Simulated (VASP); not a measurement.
# ScFe3 (P1) in VASP: single point with PBE

Aim: the single point of ScFe3 with PBE.

All numbers are computed with VASP 6.6.1; they aren't measurements. Logs are shortened: lines on timing, memory, paths and dates and some standing lists are left out, and cuts for length are marked.

## Step 1: The cell of the first run

The typed cell holds 4 atoms: a = 3.967 Å, b = 4.066 Å, c = 4.132 Å, α = 90.80°, β = 91.29°, γ = 95.23°.

## Step 2: Single point, PBE, collinear spin, ferromagnetic start

Contents of INCAR:

```
SYSTEM = ScFe3
  PREC = Accurate
  ENCUT = 600
  EDIFF = 1E-6
  ISMEAR = -1
  SIGMA = 0.15
  LREAL = .False.
  LASPH = .True.
  NELM = 200
  ALGO = Normal
  ISIF = 2
  LWAVE = .False.
  LCHARG = .False.
  ISPIN = 2
  MAGMOM = 0 4 4 4
  LORBIT = 11
  LMAXMIX = 4
  GGA = PE
  NBANDS = 30
  GGA_COMPAT = .False.
```

Contents of KPOINTS:

```
Automatic mesh
0
Gamma
  2 2 2
  0.5 0.5 0.5
```

Contents of POSCAR:

```
ScFe3
1.0
    3.9626360000     -0.1833160000     -0.0464170000
   -0.1833160000      4.0615920000     -0.0296520000
   -0.0464170000     -0.0296520000      4.1312070000
Sc Fe
1 3
Direct
    0.5126670000      0.6011390000      0.7095510000
    0.4832480000      1.1393710000      1.2284920000
    0.9948190000      0.5675230000      1.1980630000
    0.8965720000      1.0772430000      0.6717520000
```

Potentials or basis: VASP PAW PBE potentials, release 64 (Sc_sv, Fe).

Run with:

```sh
> cat potpaw_PBE.64/Sc_sv/POTCAR potpaw_PBE.64/Fe/POTCAR > POTCAR
> mpirun -np 1 vasp_std > vasp.out
```

OUTCAR:

```text
SYSTEM = ScFe3
   PREC = Accurate
   ENCUT = 600
   EDIFF = 1E-6
   ISMEAR = -1
   LREAL = .False.
   LASPH = .True.
   NELM = 200
   ISIF = 2
   ISPIN = 2
   LORBIT = 11
   GGA = PE

 ion  position               nearest neighbor table
   1  0.513  0.601  0.710-   4 2.36   2 2.71   4 2.73   3 2.76   2 2.87   3 2.89   3 2.91   3 2.91
                             2 2.99   2 3.05   4 3.09   4 3.26
   2  0.483  0.139  0.228-   4 2.46   3 2.56   1 2.71   3 2.72   1 2.87   4 2.88   3 2.89   1 2.99
                             4 2.99   1 3.05
   3  0.995  0.568  0.198-   2 2.56   2 2.72   1 2.76   4 2.82   2 2.89   4 2.89   1 2.89   1 2.91
                             1 2.91   4 2.92   4 3.07
   4  0.897  0.077  0.672-   1 2.36   2 2.46   1 2.73   3 2.82   2 2.88   3 2.89   3 2.92   2 2.99
                             3 3.07   1 3.09   1 3.26

  LATTYP: Found a triclinic cell.
 ALAT       =     4.0658349169
 B/A-ratio  =     1.3320079445
 C/A-ratio  =     1.7829397659
 COS(alpha) =     0.0047909644
 COS(beta)  =     0.6027788006
 COS(gamma) =     0.6840055690

  Lattice vectors:

 A1 = (   0.1833160000,  -4.0615920000,   0.0296520000)
 A2 = (  -3.7793200000,  -3.8782760000,   0.0760690000)
 A3 = (   4.1923690000,  -4.2152560000,  -4.1479720000)

Analysis of symmetry for initial positions (statically):
=====================================================================
 Subroutine PRICEL returns:
 Original cell was already a primitive cell.

 Routine SETGRP: Setting up the symmetry group for a
 triclinic supercell.

 Subroutine GETGRP returns: Found  1 space group operations
 (whereof  1 operations were pure point group operations)
 out of a pool of  2 trial point group operations.

The static configuration has the point symmetry C_1 .

Analysis of symmetry for dynamics (positions and initial velocities):
=====================================================================
 Subroutine PRICEL returns:
 Original cell was already a primitive cell.

 Routine SETGRP: Setting up the symmetry group for a
 triclinic supercell.

 Subroutine GETGRP returns: Found  1 space group operations
 (whereof  1 operations were pure point group operations)
 out of a pool of  2 trial point group operations.

The dynamic configuration has the point symmetry C_1 .

Analysis of structural, dynamic, and magnetic symmetry:
=====================================================================
 Subroutine PRICEL returns:
 Original cell was already a primitive cell.

 Routine SETGRP: Setting up the symmetry group for a
 triclinic supercell.

 Subroutine GETGRP returns: Found  1 space group operations
 (whereof  1 operations were pure point group operations)
 out of a pool of  2 trial point group operations.

The overall configuration has the point symmetry C_1 .

 Subroutine INISYM returns: Found  1 space group operations
 (whereof  1 operations are pure point group operations),
 and found     1 'primitive' translations

----------------------------------------------------------------------------------------

                                     Primitive cell

  volume of cell :      66.3386

  direct lattice vectors                    reciprocal lattice vectors
     3.962636000 -0.183316000 -0.046417000     0.252920591  0.011436670  0.002923827
    -0.183316000  4.061592000 -0.029652000     0.011436670  0.246738926  0.001899483
    -0.046417000 -0.029652000  4.131207000     0.002923827  0.001899483  0.242106493

  length of vectors
     3.967145493  4.065834917  4.131574162     0.253195916  0.247011140  0.242131598

  position of ions in fractional coordinates (direct lattice)
     0.512667000  0.601139000  0.709551000
     0.483248000  0.139371000  0.228492000
     0.994819000  0.567523000  0.198063000
     0.896572000  0.077243000  0.671752000

  ion indices of the primitive-cell ions
   primitive index   ion index
                 1           1
                 2           2
                 3           3
                 4           4

----------------------------------------------------------------------------------------

 KPOINTS: Automatic mesh

Automatic generation of k-mesh.
 Grid dimensions read from file:
 generate k-points for:    2    2    2

 Generating k-lattice:

  Cartesian coordinates                     Fractional coordinates (reciprocal lattice)
     0.126460296  0.005718335  0.001461914     0.500000000 -0.000000000  0.000000000
     0.005718335  0.123369463  0.000949742     0.000000000  0.500000000  0.000000000
     0.001461914  0.000949742  0.121053247     0.000000000 -0.000000000  0.500000000

  Length of vectors
     0.126597958  0.123505570  0.121065799

  Shift w.r.t. Gamma in fractional coordinates (k-lattice)
     0.500000000  0.500000000  0.500000000

 Subroutine IBZKPT returns following result:
 ===========================================

 Found      4 irreducible k-points:

 Following reciprocal coordinates:
            Coordinates               Weight
  0.250000  0.250000  0.250000      2.000000
 -0.250000  0.250000  0.250000      2.000000
  0.250000 -0.250000  0.250000      2.000000
 -0.250000 -0.250000  0.250000      2.000000
   k-points           NKPTS =      4   k-points in BZ     NKDIM =      4   number of bands    NBANDS=     30
   number of dos      NEDOS =    301   number of ions     NIONS =      4
   total plane-waves  NPLWV =  36864
   dimension x,y,z NGX =    32 NGY =   32 NGZ =   36
   dimension x,y,z NGXF=    64 NGYF=   64 NGZF=   72
   ions per type =               1   3
   NGX,Y,Z   is equivalent  to a cutoff of  13.41, 13.08, 14.49 a.u.
   NGXF,Y,Z  is equivalent  to a cutoff of  26.82, 26.17, 28.97 a.u.
 SYSTEM =  ScFe3
   PREC   = accura    normal or accurate (medium, high low for compatibility)
   ISTART =      0    job   : 0-new  1-cont  2-samecut
   ICHARG =      2    charge: 1-file 2-atom 10-const
   ISPIN  =      2    spin polarized calculation?
   LNONCOLLINEAR =      F non collinear calculations
   LSORBIT =      F    spin-orbit coupling
   LASPH  =      T    aspherical Exc in radial PAW
   ENCUT  =  600.0 eV  44.10 Ry    6.64 a.u.   7.92  8.12  8.25*2*pi/ulx,y,z
   NELM   =    200;   NELMIN=  2; NELMDL= -5     # of ELM steps
   EDIFF  = 0.1E-05   stopping-criterion for ELM
   LREAL  =      F    real-space projection
[... 7 lines left out ...]
   TEBEG  =    0.0;   TEEND  =   0.0 temperature during run
   PSTRESS=    0.0 pullay stress
   NELECT =      35.0000    total number of electrons
   NUPDOWN=      -1.0000    fix difference up-down
   EMIN   =  10.00;   EMAX   =-10.00  energy-range for DOS
   EFERMI =   0.00;   METHOD = LEGACY
   ISMEAR =    -1;   SIGMA  =   0.15  broadening in eV -4-tet -1-fermi 0-gaus
   EFERMI_NEDOS =   21; number of points for ismear=-14 and -15
   IALGO  =     38    algorithm
   IMIX   =      4    mixing-type and parameters
     AMIX     =   0.40;   BMIX     =  1.00
     AMIX_MAG =   1.60;   BMIX_MAG =  1.00
  volume/ion in A,a.u.               =      16.58       111.92
  Fermi-wavevector in a.u.,A,eV,Ry     =   1.322844  2.499813 23.809068  1.749917
  Thomas-Fermi vector in A             =   2.452496
   LORBIT       =     11    0 simple, 1 ext, 2 COOP (PROOUT), +10 PAW based schemes
   GGA     = PE    functional components
   LHFCALC =     F    Hartree Fock is set to
   AEXX    =    0.0000 exact exchange contribution
   IVDW    =     0    specifies the selected vdW correction
   LEPSILON=     F    determine dielectric tensor
   LRPA    =     F    only Hartree local field effects (RPA)
 spin polarized calculation
  energy-cutoff  :      600.00
  volume of cell :       66.34
 maximum number of plane-waves:      2224
   NGX = 15   NGY = 17   NGZ = 17

 number of electron      35.0000000 magnetization      12.0000000

 number of electron      35.0000000 magnetization       5.4051615

 Free energy of the ion-electron system (eV)
  ---------------------------------------------------
  ext. energy  EPLUGINS =         0.00000000
  ---------------------------------------------------
  free energy    TOTEN  =       -29.43301919 eV

  energy without entropy =      -29.04042511  energy(sigma->0) =      -29.23672215

 E-fermi :   4.0066     XC(G=0): -11.1835

 val. band max:        3.9899551272   @ k =   0.2500   0.2500   0.2500
 cond. band min:       4.1172920969   @ k =  -0.2500  -0.2500   0.2500
 fundamental gap:      0.1273369697
 Fermi energy:         4.0065789717

 spin component 1

 k-point     1 :       0.2500    0.2500    0.2500
  band No.  band energies     occupation
      1     -44.7470      1.00000
      2     -23.4430      1.00000
      3     -23.4280      1.00000
      4     -23.4045      1.00000
      5      -0.7082      1.00000
      6       0.8291      1.00000
[... 95 lines left out ...]
      6       0.8225      1.00000
[... 21 lines left out ...]
     28       8.5135      0.00000
     29      11.0338      0.00000
 Fermi energy:         4.0065789717

 spin component 2

 k-point     1 :       0.2500    0.2500    0.2500
  band No.  band energies     occupation
      1     -45.0923      1.00000
      2     -23.8083      1.00000
      3     -23.7824      1.00000
      4     -23.7690      1.00000
      5      -0.7916      1.00000
      6       1.7279      1.00000
[... 95 lines left out ...]
      6       1.7185      1.00000
[... 21 lines left out ...]
     28       8.6494      0.00000
     29      11.1982      0.00000
 [bands above 29 left out]

------------------------ aborting loop because EDIFF is reached ----------------------------------------

  FORCE on cell =-STRESS in cart. coord.  units (eV):
  Direction    XX          YY          ZZ          XY          YZ          ZX
  --------------------------------------------------------------------------------------
  -------------------------------------------------------------------------------------
  Total       -6.4319813     -5.4379399     -6.0313741      1.3072713     -0.2329094      0.0862555
  in kB     -155.3420572   -131.3344566   -145.6667874     31.5725762     -5.6251125      2.0832010
  external PRESSURE =    -144.1144337 kB  Pullay stress =       0.0000000 kB

 VOLUME and BASIS-vectors are now :
 -----------------------------------------------------------------------------
  energy-cutoff  :      600.00
  volume of cell :       66.34
      direct lattice vectors                 reciprocal lattice vectors
     3.962636000 -0.183316000 -0.046417000     0.252920591  0.011436670  0.002923827
    -0.183316000  4.061592000 -0.029652000     0.011436670  0.246738926  0.001899483
    -0.046417000 -0.029652000  4.131207000     0.002923827  0.001899483  0.242106493

 POSITION                                       TOTAL-FORCE (eV/Angst)
 -----------------------------------------------------------------------------------
      1.88838      2.32656      2.88968        -1.308873     -0.172251      0.246537
      1.87878      0.47071      0.91738        -0.094948     -0.616837     -0.348814
      3.82888      2.11681      0.75523        -0.147303      0.112467      0.228238
      3.50745      0.12945      2.73124         1.551124      0.676621     -0.125962
 -----------------------------------------------------------------------------------
    total drift:                                0.000504      0.000321      0.000080

  FREE ENERGIE OF THE ION-ELECTRON SYSTEM (eV)
  ---------------------------------------------------
  free  energy   TOTEN  =       -29.4330191926 eV

  energy  without entropy=      -29.0404251145  energy(sigma->0) =      -29.23672215

 total charge

# of ion       s       p       d       tot
------------------------------------------
    1        2.256   6.165   1.135   9.555
    2        0.418   0.319   6.192   6.928
    3        0.406   0.298   6.180   6.884
    4        0.415   0.305   6.270   6.990
--------------------------------------------------
tot          3.494   7.087  19.776  30.357

 magnetization (x)

# of ion       s       p       d       tot
------------------------------------------
    1       -0.044  -0.052  -0.395  -0.491
    2       -0.022  -0.065   2.246   2.160
    3       -0.021  -0.061   2.321   2.239
    4       -0.029  -0.066   2.035   1.940
--------------------------------------------------
tot         -0.116  -0.244   6.208   5.848
```

Run time: 27 s. Hardware: 1 thread of Intel Xeon 8481C, shared host; peak memory 0.21 GiB.

What came out:

* Free energy: -29.4330 eV
* Pressure: -14.4 GPa
* Largest force: 1.697 eV/Å
* Net moment: 5.41 μB per cell
* Site moments: Sc -0.49; Fe +2.16, +2.24, +1.94 μB
* Valence electrons inside the program's atomic spheres: Sc 9.55; Fe 6.93, 6.88, 6.99

Forces in eV/Å, atoms in the order of the input:
```
Sc  -1.309 -0.172  0.247
Fe  -0.095 -0.617 -0.349
Fe  -0.147  0.112  0.228
Fe   1.551  0.677 -0.126
```

Caveat: the k points lie up to 0.80 Å⁻¹ apart; forces of over 1 eV/Å act on the atoms, so gaps and moduli don't describe the material at rest.
